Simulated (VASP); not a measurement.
Write the native input for VASP 6.6.1 that does the following.

```yaml
Task: single point
Functional: PBE
Potentials_or_basis: VASP PAW PBE potentials, release 64 (Pt, Se)
Cutoff: 520 eV
k_mesh: 13 × 9 × 4
Occupations: gaussian, width 0.15 eV
Spin: no spin polarisation
Dipole_correction: no
Further_INCAR_settings: ALGO = Fast; EDIFF = 1e-06; NBANDS = 56
```

The structure of PtSe2 lies in POSCAR:

```
PtSe2
1.0
    1.8620003023     -3.2250791273      0.0000000000
    0.0000000000      0.0000000000     -5.0620000000
   11.3885081648      6.5751582546      0.0000000000
Pt Se
4 8
Direct
    0.0000000000      0.0000000000      0.8583654194
    0.5000000000      0.0000000000      0.1226236313
    0.0000000000      0.0000000000      0.3678708940
    0.5000000000      0.0000000000      0.6131181567
    0.5000000000      0.7500000000      0.9401145069
    0.0000000000      0.7500000000      0.2043727189
    0.5000000000      0.7500000000      0.4496199816
    0.0000000000      0.7500000000      0.6948672442
    0.0000000000      0.2500000000      0.0408745438
    0.5000000000      0.2500000000      0.2861218065
    0.0000000000      0.2500000000      0.5313690692
    0.5000000000      0.2500000000      0.7766163319
```

This cell differs from its parent crystal: the distance across one plane changed.

The input as run:

INCAR

```
SYSTEM = PtSe2
ALGO = Fast ; EDIFF = 1E-6
ENCUT = 520 ; GGA = PE
ISIF = 2 ; ISMEAR = 0
KPAR = 4 ; LASPH = .True.
LCHARG = .False. ; LREAL = .False.
LWAVE = .False. ; NBANDS = 56
NELM = 60 ; PREC = Accurate
SIGMA = 0.15
```

KPOINTS

```
k-points
0
Gamma
  13 9 4
  0 0 0
```

Potentials or basis: VASP PAW PBE potentials, release 64 (Pt, Se).

The run is started by

```sh
$ cat potpaw_PBE.64/Pt/POTCAR potpaw_PBE.64/Se/POTCAR > POTCAR
$ mpirun -np 4 vasp_std > vasp.out
```

It gave:

| Quantity | Value |
| --- | --- |
| Pressure | 5.0 GPa |
| Largest force | 1.081 eV/Å |
| Band gap on the k mesh | zero (bands 44 and 45 overlap by 0.40 eV) |

Caveat: the cell differs from its parent crystal (the distance across one plane changed); the cell stands under pressure; spin-orbit coupling is left out, which moves the levels of the heavy elements; forces of over 1 eV/Å act on the atoms, so gaps and moduli don't describe the material at rest.

Wall time 12 min on 4 MPI ranks on Oxide Virtual Turin-like Processor (shared host), peak memory 1.3 GiB a rank.
